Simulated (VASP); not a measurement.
# Li (Pm-3m) in VASP: relaxation of cell and atoms with r2SCAN

Aim: the relaxation of cell and atoms of Li with r2SCAN.

Everything below comes from runs of VASP 6.6.1. Logs are shortened: lines on timing, memory, paths and dates and some standing lists are left out, and cuts for length are marked.

## Step 1: The cell of the first run

It takes space group Pm-3m (No. 221, cubic). The conventional cell has a = 2.773 Å, b = 2.773 Å, c = 2.773 Å, α = 90.00°, β = 90.00°, γ = 90.00°. Li (site symmetry m-3m) has 6 Li at 2.77 Å within 3.7 Å.

This isn't the form of Li at room conditions, which is bcc.

## Step 2: Relaxation of cell and atoms, r2SCAN

Contents of POSCAR:

```
Li
1.0
    2.7730499270      0.0000000000      0.0000000000
    0.0000000000      2.7730499270      0.0000000000
    0.0000000000      0.0000000000      2.7730499270
Li
1
Direct
    0.0000000000      0.0000000000      0.0000000000
```

Contents of INCAR.step1:

```
SYSTEM = Li
  PREC = Accurate
  ENCUT = 600
  ISMEAR = 0
  SIGMA = 0.1
  LREAL = .False.
  LASPH = .True.
  NELM = 80
  GGA = PE
  ALGO = Normal
  EDIFF = 1E-4
  LWAVE = .True.
  LCHARG = .False.
```

Contents of INCAR.step2:

```
SYSTEM = Li
  PREC = Accurate
  ENCUT = 600
  EDIFF = 1E-6
  ISMEAR = 0
  SIGMA = 0.1
  LREAL = .False.
  LASPH = .True.
  NELM = 80
  ALGO = Normal
  ISIF = 3
  LWAVE = .False.
  LCHARG = .False.
  METAGGA = R2SCAN
  LMIXTAU = .True.
  IBRION = 2
  NSW = 100
  EDIFFG = -0.01
  ISTART = 1
```

Contents of KPOINTS:

```
regular mesh
0
Gamma
  20 20 20
  0 0 0
```

Potentials or basis: VASP PAW PBE potentials, release 64 (Li_sv).

Run with:

```sh
$ cat potpaw_PBE.64/Li_sv/POTCAR > POTCAR
$ cp INCAR.step1 INCAR
$ mpirun -np 1 vasp_std > vasp.out
$ cp INCAR.step2 INCAR
$ mpirun -np 1 vasp_std > vasp.out
```

OUTCAR:

```text
SYSTEM = Li
   PREC = Accurate
   ENCUT = 600
   EDIFF = 1E-6
   ISMEAR = 0
   LREAL = .False.
   LASPH = .True.
   NELM = 80
   ISIF = 3
   METAGGA = R2SCAN
   IBRION = 2
   NSW = 100
   EDIFFG = -0.01
   ISTART = 1

 ion  position               nearest neighbor table
   1  0.000  0.000  0.000-

  LATTYP: Found a simple cubic cell.
 ALAT       =     2.7730499270

  Lattice vectors:

 A1 = (   2.7730499270,   0.0000000000,   0.0000000000)
 A2 = (   0.0000000000,   2.7730499270,   0.0000000000)
 A3 = (   0.0000000000,   0.0000000000,   2.7730499270)

Analysis of symmetry for initial positions (statically):
=====================================================================
 Subroutine PRICEL returns:
 Original cell was already a primitive cell.

 Routine SETGRP: Setting up the symmetry group for a
 simple cubic supercell.

 Subroutine GETGRP returns: Found 48 space group operations
 (whereof 48 operations were pure point group operations)
 out of a pool of 48 trial point group operations.

The static configuration has the point symmetry O_h .

Analysis of symmetry for dynamics (positions and initial velocities):
=====================================================================
 Subroutine PRICEL returns:
 Original cell was already a primitive cell.

 Routine SETGRP: Setting up the symmetry group for a
 simple cubic supercell.

 Subroutine GETGRP returns: Found 48 space group operations
 (whereof 48 operations were pure point group operations)
 out of a pool of 48 trial point group operations.

The dynamic configuration has the point symmetry O_h .

 Subroutine INISYM returns: Found 48 space group operations
 (whereof 48 operations are pure point group operations),
 and found     1 'primitive' translations

----------------------------------------------------------------------------------------

                                     Primitive cell

  volume of cell :      21.3242

  direct lattice vectors                    reciprocal lattice vectors
     2.773049927  0.000000000  0.000000000     0.360613774  0.000000000  0.000000000
     0.000000000  2.773049927  0.000000000     0.000000000  0.360613774  0.000000000
     0.000000000  0.000000000  2.773049927     0.000000000  0.000000000  0.360613774

  length of vectors
[... 89 lines left out ...]
   TEBEG  =    0.0;   TEEND  =   0.0 temperature during run
   PSTRESS=    0.0 pullay stress
   NELECT =       3.0000    total number of electrons
   NUPDOWN=      -1.0000    fix difference up-down
   EMIN   =  10.00;   EMAX   =-10.00  energy-range for DOS
   EFERMI =   0.00;   METHOD = LEGACY
   ISMEAR =     0;   SIGMA  =   0.10  broadening in eV -4-tet -1-fermi 0-gaus
   EFERMI_NEDOS =   21; number of points for ismear=-14 and -15
   IALGO  =     38    algorithm
   IMIX   =      4    mixing-type and parameters
     AMIX     =   0.40;   BMIX     =  1.00
     AMIX_MAG =   1.60;   BMIX_MAG =  1.00
  volume/ion in A,a.u.               =      21.32       143.90
  Fermi-wavevector in a.u.,A,eV,Ry     =   0.851447  1.609001  9.863704  0.724962
  Thomas-Fermi vector in A             =   1.967581
   LORBIT       =      0    0 simple, 1 ext, 2 COOP (PROOUT), +10 PAW based schemes
   METAGGA = R2SCAN    functional components
   LHFCALC =     F    Hartree Fock is set to
   AEXX    =    0.0000 exact exchange contribution
   IVDW    =     0    specifies the selected vdW correction
   LEPSILON=     F    determine dielectric tensor
   LRPA    =     F    only Hartree local field effects (RPA)
 conjugate gradient relaxation of ions
 non-spin polarized calculation
 Gauss-broadening in eV      SIGMA  =   0.10
  energy-cutoff  :      600.00
  volume of cell :       21.32
 maximum number of plane-waves:       739
 NGX is ok and might be reduce to    24

--------------------------------------- Ionic step        1  -------------------------------------------

 number of electron       3.0000011 magnetization

 Free energy of the ion-electron system (eV)
  ---------------------------------------------------
  ext. energy  EPLUGINS =         0.00000000
  ---------------------------------------------------
  free energy    TOTEN  =        -2.26611656 eV

  energy without entropy =       -2.26423320  energy(sigma->0) =       -2.26517488

------------------------ aborting loop because EDIFF is reached ----------------------------------------

  FORCE on cell =-STRESS in cart. coord.  units (eV):
  Direction    XX          YY          ZZ          XY          YZ          ZX
  --------------------------------------------------------------------------------------
  -------------------------------------------------------------------------------------
  Total       -0.0459846     -0.0459846     -0.0459846      0.0000000      0.0000000      0.0000000
  in kB       -3.4550135     -3.4550135     -3.4550135      0.0000000      0.0000000      0.0000000
  external PRESSURE =      -3.4550135 kB  Pullay stress =       0.0000000 kB
[... 127 lines left out ...]
--------------------------------------- Ionic step        5  -------------------------------------------

 number of electron       2.9999999 magnetization

 Free energy of the ion-electron system (eV)
  ---------------------------------------------------
  ext. energy  EPLUGINS =         0.00000000
  ---------------------------------------------------
  free energy    TOTEN  =        -2.26655846 eV

  energy without entropy =       -2.26470410  energy(sigma->0) =       -2.26563128

 E-fermi :   0.5738     XC(G=0):  -7.4341

 val. band max:        0.5734928196   @ k =   0.4000   0.2500   0.1000
 cond. band min:       0.6491228971   @ k =   0.4500   0.2000   0.1000
 fundamental gap:      0.0756300775
 Fermi energy:         0.5738078961

 k-point     1 :       0.0000    0.0000    0.0000
  band No.  band energies     occupation
      1     -47.7460      2.00000
      2      -3.1832      2.00000
      3      13.8322      0.00000
      4      13.8322      0.00000
      5      13.8322      0.00000
[... 177 lines left out ...]
 k-point    24 :       0.2000    0.1000    0.0000
  band No.  band energies     occupation
      1     -47.7360      2.00000
      2      -2.3723      2.00000
      3       8.4324      0.00000
      4      12.5129      0.00000
      5      14.7921      0.00000

 [... further k-points ...]

------------------------ aborting loop because EDIFF is reached ----------------------------------------

  FORCE on cell =-STRESS in cart. coord.  units (eV):
  Direction    XX          YY          ZZ          XY          YZ          ZX
  --------------------------------------------------------------------------------------
  -------------------------------------------------------------------------------------
  Total        0.0041347      0.0041347      0.0041347      0.0000000      0.0000000     -0.0000000
  in kB        0.3267056      0.3267056      0.3267056      0.0000000      0.0000000     -0.0000000
  external PRESSURE =       0.3267056 kB  Pullay stress =       0.0000000 kB
[... 16 lines left out ...]
  FREE ENERGIE OF THE ION-ELECTRON SYSTEM (eV)
  ---------------------------------------------------
  free  energy   TOTEN  =        -2.2665584557 eV

  energy  without entropy=       -2.2647041038  energy(sigma->0) =       -2.26563128

 reached required accuracy - stopping structural energy minimisation
```

OUTCAR.step1:

```text
SYSTEM = Li
   PREC = Accurate
   ENCUT = 600
   ISMEAR = 0
   LREAL = .False.
   LASPH = .True.
   NELM = 80
[... 409 lines left out ...]
 -----------------------------------------------------------------------------------
      0.00000      0.00000      0.00000         0.000000      0.000000      0.000000
 -----------------------------------------------------------------------------------
    total drift:                                0.000000     -0.000000      0.000000

  FREE ENERGIE OF THE ION-ELECTRON SYSTEM (eV)
  ---------------------------------------------------
  free  energy   TOTEN  =        -1.7853158914 eV

  energy  without entropy=       -1.7833256875  energy(sigma->0) =       -1.78432079
```

OSZICAR.step1:

```text
N       E                     dE             d eps       ncg     rms          rms(c)
DAV:   1     0.977241200811E+00    0.97724E+00   -0.76650E+02  2870   0.453E+02
DAV:   2    -0.157552212106E+01   -0.25528E+01   -0.24711E+01  3930   0.613E+01
DAV:   3    -0.178274676451E+01   -0.20722E+00   -0.20588E+00  3760   0.117E+01
DAV:   4    -0.178813343379E+01   -0.53867E-02   -0.53853E-02  3660   0.194E+00
DAV:   5    -0.178823474076E+01   -0.10131E-03   -0.10131E-03  3575   0.193E-01    0.307E-01
DAV:   6    -0.178640349065E+01    0.18313E-02   -0.44457E-04  4570   0.141E-01    0.176E-01
DAV:   7    -0.178532078137E+01    0.10827E-02   -0.11672E-03  4785   0.208E-01    0.393E-02
DAV:   8    -0.178531589138E+01    0.48900E-05   -0.24872E-05  1760   0.633E-02
   1 F= -.17853159E+01 E0= -.17843208E+01  d E =-.199020E-02
```

Run time: 7.3 min. Hardware: 1 thread of Intel Xeon Platinum 8375C at 2.90GHz (Ice Lake), shared host; peak memory 0.16 GiB.

What came out:

* Free energy: -2.2666 eV
* Relaxed volume: 20.28 Å³/atom
* Relaxed cell: a = 2.727 Å, b = 2.727 Å, c = 2.727 Å, α = 90.00°, β = 90.00°, γ = 90.00°
* Space group after relaxing (to 0.1 Å): Pm-3m (No. 221)
* Energy gained by relaxing: 0.4 meV/atom
* Ionic steps: 5
* Pressure after relaxing: 0.0 GPa
* Band gap on the k mesh: zero (an odd number of electrons rules out a gap without spin polarisation)

Step by step:
```
step  energy change (eV)  largest force (eV/Å)  pressure (GPa)  volume (Å³)
   1              0.0000                0.0000           -0.35        21.32
   2             -0.0003                0.0000           -0.37        21.18
   3             -0.0009                0.0000           -0.22        20.76
   4              0.0003                0.0000            0.17        19.94
   5             -0.0004                0.0000            0.03        20.28
```

Final structure:
```
Li
1.0
     2.72688    0.00000    0.00000
     0.00000    2.72688    0.00000
     0.00000    0.00000    2.72688
Li
1
Cartesian
  0.0000 0.0000 0.0000
```

Levels at points of the mesh, in eV from the Fermi level:
| k point | band 1 | band 2 | band 3 | band 4 | band 5 |
| --- | --- | --- | --- | --- | --- |
| (0.00, 0.00, 0.00) | -48.32 | -3.76 | 13.26 | 13.26 | 13.26 |
| (0.50, 0.00, 0.00) | -48.30 | -0.74 | 2.26 | 16.65 | 16.65 |
| (0.50, 0.50, 0.00) | -48.28 | 3.53 | 3.53 | 6.00 | 9.20 |
| (0.50, 0.50, 0.50) | -48.26 | 7.47 | 7.47 | 7.47 | 10.75 |

Caveat: the cutoff is under 1.25 times the usual one of these potentials, so pressure, stress and relaxed cells hold a basis-set (Pulay) error; the PAW data sets were made with another functional, which shifts forces and pressure a little.

The gap in the log of VASP goes by the Fermi energy; the results here count the filled bands.